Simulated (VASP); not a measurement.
Here is a VASP 6.6.1 calculation.

File INCAR:

```
PREC = Accurate
ENCUT = 500
EDIFF = 1E-6
ISMEAR = 0
SIGMA = 0.2
LREAL = False
LASPH = True
NELM = 120
ALGO = Normal
ISIF = 2
LWAVE = False
LCHARG = False
GGA = PE
NBANDS = 45
GGA_COMPAT = False
```

KPOINTS

```
regular mesh
0
Gamma
  3 3 3
```

The input POSCAR:

```
CsSrCd3As3
1.0
    6.2787333547      0.0000000000      0.0000000000
    0.0000000000      6.2787333547      0.0000000000
    0.0000000000      0.0000000000      6.2787333547
Cs Sr Cd As
1 1 3 3
Direct
    0.5000000000      0.5000000000      0.5000000000
    0.0000000000      0.0000000000      0.0000000000
    0.5000000000      0.0000000000      0.0000000000
    0.0000000000      0.5000000000      0.0000000000
    0.0000000000      0.0000000000      0.5000000000
    0.0000000000      0.5000000000      0.5000000000
    0.5000000000      0.0000000000      0.5000000000
    0.5000000000      0.5000000000      0.0000000000
```

Potentials or basis: VASP PAW PBE potentials, release 64 (Cs_sv, Sr_sv, Cd, As).

Command:

```bash
$ cat potpaw_PBE.64/Cs_sv/POTCAR potpaw_PBE.64/Sr_sv/POTCAR potpaw_PBE.64/Cd/POTCAR potpaw_PBE.64/As/POTCAR > POTCAR
$ mpirun -np 1 vasp_std > vasp.out
```

(1) Estimate the pressure.

(2) Predict the band gap on the k mesh.

Answers

(1) -0.3 GPa.

(2) zero (bands 35 and 36 overlap by 0.63 eV).

Caveat: spin-orbit coupling is left out, which moves the levels of the heavy elements.

Cost: the PBE single point behind this (8 atoms in its input) took 36 s on one MPI rank of Intel Xeon 8481C. The host was shared with other jobs.
